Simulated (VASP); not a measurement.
# GaP in VASP: single point with r2SCAN

Aim: the single point of GaP with r2SCAN.

All numbers are computed with VASP 6.6.1; they aren't measurements. Logs are shortened: lines on timing, memory, paths and dates and some standing lists are left out, and cuts for length are marked.

### Step 1. The cell of the first run

The cell holds a slab with vacuum, 6 atoms: a = 3.854 Å, b = 5.451 Å, c = 19.855 Å, α = 90.00°, β = 90.00°, γ = 90.00°.

### Step 2. Single point, r2SCAN

The input, POSCAR:

```
GaP
1.0
    3.8544998748      0.0000000000      0.0000000000
    0.0000000000      5.4510859991      0.0000000000
    0.0000000000      0.0000000000     19.8545000000
Ga P
3 3
Direct
    0.2500000000      0.0890755679      0.4198976797
    0.7500000000      0.6647526508      0.4999978798
    0.2500000000      0.0890366709      0.5801126788
    0.7500000000      0.8743834300      0.3928844445
    0.2500000000      0.4084285688      0.5000024575
    0.7500000000      0.8743231116      0.6071048598
```

The input, INCAR.step1:

```
SYSTEM = GaP
  PREC = Accurate
  ENCUT = 520
  ISMEAR = -1
  SIGMA = 0.02
  LREAL = .FALSE.
  LASPH = .TRUE.
  NELM = 80
  NBANDS = 36
  GGA = PE
  ALGO = Normal
  EDIFF = 1E-4
  LWAVE = .TRUE.
  LCHARG = .FALSE.
```

The input, INCAR.step2:

```
SYSTEM = GaP
  PREC = Accurate
  ENCUT = 520
  EDIFF = 1E-6
  ISMEAR = -1
  SIGMA = 0.02
  LREAL = .FALSE.
  LASPH = .TRUE.
  NELM = 80
  ALGO = Normal
  ISIF = 2
  LWAVE = .FALSE.
  LCHARG = .FALSE.
  METAGGA = R2SCAN
  LMIXTAU = .TRUE.
  NBANDS = 36
  ISTART = 1
```

The input, KPOINTS:

```
regular mesh
0
G
  7 5 1
  0 0 0
```

Potentials or basis: VASP PAW PBE potentials, release 64 (Ga_d, P).

On the command line:

```sh
> cat potpaw_PBE.64/Ga_d/POTCAR potpaw_PBE.64/P/POTCAR > POTCAR
> cp INCAR.step1 INCAR
> mpirun -np 1 vasp_std > vasp.out
> cp INCAR.step2 INCAR
> mpirun -np 1 vasp_std > vasp.out
```

OUTCAR:

```text
SYSTEM = GaP
   PREC = Accurate
   ENCUT = 520
   EDIFF = 1E-6
   ISMEAR = -1
   LREAL = .FALSE.
   LASPH = .TRUE.
   NELM = 80
   ISIF = 2
   METAGGA = R2SCAN
   ISTART = 1

 ion  position               nearest neighbor table
   1  0.250  0.089  0.420-   4 2.32   4 2.32   5 2.36
   2  0.750  0.665  0.500-   5 2.38   5 2.38   6 2.41   4 2.41
   3  0.250  0.089  0.580-   6 2.32   6 2.32   5 2.36
   4  0.750  0.874  0.393-   1 2.32   1 2.32   2 2.41
   5  0.250  0.408  0.500-   1 2.36   3 2.36   2 2.38   2 2.38
   6  0.750  0.874  0.607-   3 2.32   3 2.32   2 2.41

  LATTYP: Found a simple orthorhombic cell.
 ALAT       =     3.8544998748
 B/A-ratio  =     1.4142135624
 C/A-ratio  =     5.1509925139

  Lattice vectors:

 A1 = (   3.8544998748,   0.0000000000,   0.0000000000)
 A2 = (   0.0000000000,   5.4510859991,   0.0000000000)
 A3 = (   0.0000000000,   0.0000000000,  19.8545000000)

Analysis of symmetry for initial positions (statically):
=====================================================================
 Subroutine PRICEL returns:
 Original cell was already a primitive cell.

 Routine SETGRP: Setting up the symmetry group for a
 simple orthorhombic supercell.

 Subroutine GETGRP returns: Found  2 space group operations
 (whereof  1 operations were pure point group operations)
 out of a pool of  8 trial point group operations.

The static configuration has the point symmetry C_1 .
 The point group associated with its full space group is C_1h.

Analysis of symmetry for dynamics (positions and initial velocities):
=====================================================================
 Subroutine PRICEL returns:
 Original cell was already a primitive cell.

 Routine SETGRP: Setting up the symmetry group for a
 simple orthorhombic supercell.

 Subroutine GETGRP returns: Found  2 space group operations
 (whereof  1 operations were pure point group operations)
 out of a pool of  8 trial point group operations.

The dynamic configuration has the point symmetry C_1 .
 The point group associated with its full space group is C_1h.

 Subroutine INISYM returns: Found  2 space group operations
 (whereof  1 operations are pure point group operations),
 and found     1 'primitive' translations
[... 86 lines left out ...]
   LSORBIT =      F    spin-orbit coupling
   LASPH  =      T    aspherical Exc in radial PAW
   ENCUT  =  520.0 eV  38.22 Ry    6.18 a.u.   7.17 10.14 36.92*2*pi/ulx,y,z
   NELM   =     80;   NELMIN=  2; NELMDL=  0     # of ELM steps
   EDIFF  = 0.1E-05   stopping-criterion for ELM
   LREAL  =      F    real-space projection
   EDIFFG = 0.1E-04   stopping-criterion for IOM
   NSW    =      0    number of steps for IOM
   IBRION =     -1    ionic relax: 0-MD 1-quasi-New 2-CG
   NFREE  =      0    steps in history (QN), initial steepest desc. (CG)
   ISIF   =      2    stress and relaxation
   ISYM   =      2    0-nonsym 1-usesym 2-fastsym
   POTIM  = 0.5000    time-step for ionic-motion
   TEBEG  =    0.0;   TEEND  =   0.0 temperature during run
   PSTRESS=    0.0 pullay stress
   NELECT =      54.0000    total number of electrons
   NUPDOWN=      -1.0000    fix difference up-down
   EMIN   =  10.00;   EMAX   =-10.00  energy-range for DOS
   EFERMI =   0.00;   METHOD = LEGACY
   ISMEAR =    -1;   SIGMA  =   0.02  broadening in eV -4-tet -1-fermi 0-gaus
   EFERMI_NEDOS =   21; number of points for ismear=-14 and -15
   IALGO  =     38    algorithm
   IMIX   =      4    mixing-type and parameters
     AMIX     =   0.40;   BMIX     =  1.00
     AMIX_MAG =   1.60;   BMIX_MAG =  1.00
  volume/ion in A,a.u.               =      69.53       469.20
  Fermi-wavevector in a.u.,A,eV,Ry     =   0.828138  1.564954  9.331047  0.685813
  Thomas-Fermi vector in A             =   1.940463
   LORBIT       =      0    0 simple, 1 ext, 2 COOP (PROOUT), +10 PAW based schemes
   METAGGA = R2SCAN    functional components
   LHFCALC =     F    Hartree Fock is set to
   AEXX    =    0.0000 exact exchange contribution
   IVDW    =     0    specifies the selected vdW correction
   LEPSILON=     F    determine dielectric tensor
   LRPA    =     F    only Hartree local field effects (RPA)
 non-spin polarized calculation
  energy-cutoff  :      520.00
  volume of cell :      417.17
 maximum number of plane-waves:     11265
 NGX is ok and might be reduce to    30
   NGX = 15   NGY = 21   NGZ = 73

 number of electron      54.0000004 magnetization

 Free energy of the ion-electron system (eV)
  ---------------------------------------------------
  ext. energy  EPLUGINS =         0.00000000
  ---------------------------------------------------
  free energy    TOTEN  =       -61.84416215 eV

  energy without entropy =      -61.84416215  energy(sigma->0) =      -61.84416215

 E-fermi :  -2.3445     XC(G=0):  -3.6560

 val. band max:       -2.7577970168   @ k =   0.0000   0.0000   0.0000
 cond. band min:      -1.9182955045   @ k =   0.4286   0.0000   0.0000
 fundamental gap:      0.8395015123
 Fermi energy:        -2.3444673673

 k-point     1 :       0.0000    0.0000    0.0000
  band No.  band energies     occupation
      1     -17.8914      2.00000
      2     -17.8451      2.00000
      3     -17.8275      2.00000
      4     -17.7302      2.00000
      5     -17.7222      2.00000
      6     -17.7096      2.00000
[... 457 lines left out ...]
     35       3.6207      0.00000
     36       4.1478      0.00000

------------------------ aborting loop because EDIFF is reached ----------------------------------------

  FORCE on cell =-STRESS in cart. coord.  units (eV):
  Direction    XX          YY          ZZ          XY          YZ          ZX
  --------------------------------------------------------------------------------------
  -------------------------------------------------------------------------------------
  Total       -2.5619708     -1.8748072     -0.0606147      0.0000000      0.0037276      0.0000000
  in kB       -9.8395387     -7.2004092     -0.2327974      0.0000000      0.0143161      0.0000000
  external PRESSURE =      -5.7575818 kB  Pullay stress =       0.0000000 kB

 VOLUME and BASIS-vectors are now :
 -----------------------------------------------------------------------------
  energy-cutoff  :      520.00
  volume of cell :      417.17
      direct lattice vectors                 reciprocal lattice vectors
     3.854499875  0.000000000  0.000000000     0.259437030  0.000000000  0.000000000
     0.000000000  5.451085999  0.000000000     0.000000000  0.183449683  0.000000000
     0.000000000  0.000000000 19.854500000     0.000000000  0.000000000  0.050366416

 POSITION                                       TOTAL-FORCE (eV/Angst)
 -----------------------------------------------------------------------------------
      0.96362      0.48556      8.33686         0.000000     -0.011188      0.002782
      2.89087      3.62362      9.92721         0.000000      0.007911     -0.001217
      0.96362      0.48535     11.51785         0.000000     -0.009973     -0.004643
      2.89087      4.76634      7.80052         0.000000      0.005101      0.016219
      0.96362      2.22638      9.92730         0.000000      0.002271      0.000841
      2.89087      4.76601     12.05376         0.000000      0.005878     -0.013982
 -----------------------------------------------------------------------------------
    total drift:                                0.000000     -0.003081     -0.000376

  FREE ENERGIE OF THE ION-ELECTRON SYSTEM (eV)
  ---------------------------------------------------
  free  energy   TOTEN  =       -61.8441621548 eV

  energy  without entropy=      -61.8441621548  energy(sigma->0) =      -61.84416215
```

OSZICAR.step1:

```text
N       E                     dE             d eps       ncg     rms          rms(c)
DAV:   1     0.365756525586E+03    0.36576E+03   -0.23510E+04   936   0.140E+03
DAV:   2     0.199183522944E+02   -0.34584E+03   -0.33570E+03  1024   0.321E+02
DAV:   3    -0.242220067248E+02   -0.44140E+02   -0.43814E+02  1076   0.121E+02
DAV:   4    -0.265500178577E+02   -0.23280E+01   -0.23204E+01  1144   0.288E+01
DAV:   5    -0.266112053987E+02   -0.61188E-01   -0.61127E-01  1284   0.422E+00    0.766E+00
DAV:   6    -0.254244448364E+02    0.11868E+01   -0.20008E+00  1196   0.168E+01    0.458E+00
DAV:   7    -0.252807939935E+02    0.14365E+00   -0.13046E+00  1116   0.662E+00    0.145E+00
DAV:   8    -0.252717237384E+02    0.90703E-02   -0.23113E-01  1096   0.647E+00    0.569E-01
DAV:   9    -0.252718441936E+02   -0.12046E-03   -0.23293E-02  1056   0.167E+00    0.188E-01
DAV:  10    -0.252722525500E+02   -0.40836E-03   -0.39499E-03  1156   0.593E-01    0.112E-01
DAV:  11    -0.252723354593E+02   -0.82909E-04   -0.16176E-03   996   0.524E-01    0.383E-02
DAV:  12    -0.252723704544E+02   -0.34995E-04   -0.30641E-04   940   0.354E-01
   1 F= -.25272370E+02 E0= -.25272370E+02  d E =-.918214E-08
```

Wall time 31 min (1 thread of Intel Xeon 8259CL, shared host); peak memory 0.54 GiB.

What came out:

```
Free energy            : -61.8442 eV
Largest force          : 0.017 eV/Å
Band gap on the k mesh : 0.84 eV (least direct gap 1.23 eV)
```

Forces on the atoms (eV/Å):
```
Ga   0.000 -0.011  0.003
Ga   0.000  0.008 -0.001
Ga   0.000 -0.010 -0.005
P    0.000  0.005  0.016
P    0.000  0.002  0.001
P    0.000  0.006 -0.014
```

Levels at points of the mesh, in eV from the valence-band top:
```
           k point  band 25  band 26  band 27  band 28  band 29  band 30
(0.00, 0.00, 0.00)    -0.72    -0.71     0.00     2.10     2.26     3.46
```

Caveat: the PAW data sets were made with another functional, which shifts forces and pressure a little.
